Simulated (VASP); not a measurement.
Here is a VASP 6.6.1 calculation.

INCAR

```
SYSTEM = VN2
  PREC = Accurate
  ENCUT = 520
  EDIFF = 1E-7
  ISMEAR = 0
  SIGMA = 0.2
  LREAL = .False.
  LASPH = .True.
  NELM = 60
  ALGO = Normal
  ISIF = 2
  LWAVE = .False.
  LCHARG = .False.
  GGA = PS
  NBANDS = 32
```

File KPOINTS:

```
regular mesh
0
Gamma
  12 12 12
  0 0 0
```

File POSCAR:

```
VN2
1.0
   -2.1507500000      2.1507500000      2.4913500000
    2.1507500000     -2.1507500000      2.4913500000
    2.1507500000      2.1507500000     -2.4913500000
V N
2 4
Direct
    0.2500000000      0.2500000000      0.0000000000
    0.7500000000      0.7500000000      0.0000000000
    0.1151000000      0.6151000000      0.7302000000
    0.6151000000      0.8849000000      0.5000000000
    0.8849000000      0.3849000000      0.2698000000
    0.3849000000      0.1151000000      0.5000000000
```

Potentials or basis: VASP PAW PBE potentials, release 64 (V_sv, N).

Command:

```bash
$ cat potpaw_PBE.64/V_sv/POTCAR potpaw_PBE.64/N/POTCAR > POTCAR
$ mpirun -np 1 vasp_std > vasp.out
```

Question: Estimate the largest force.

Answer: 0.376 eV/Å.

Question: What does it give for the band gap on the k mesh?

Answer: Zero (band 23 reaches 11.56 eV, above the bottom of band 24 at 11.20 eV).

Question: Estimate the pressure.

Answer: -10.7 GPa.

Stress tensor (GPa, compression positive):
```
-10.65   0.00   0.00
  0.00 -10.65   0.00
  0.00   0.00 -10.91
```

Caveat: the PAW data sets were made with another functional, which shifts forces and pressure a little; the run has no spin polarisation. With open d or f shells a metallic result of PBEsol can be an artefact of self-interaction; +U or a hybrid may open a gap.

Run time: the PBEsol single point behind this (6 atoms in its input) took 2.6 min of wall time on one MPI rank of AMD EPYC 9R45 (Zen 5). The host was shared, so the time is rough.
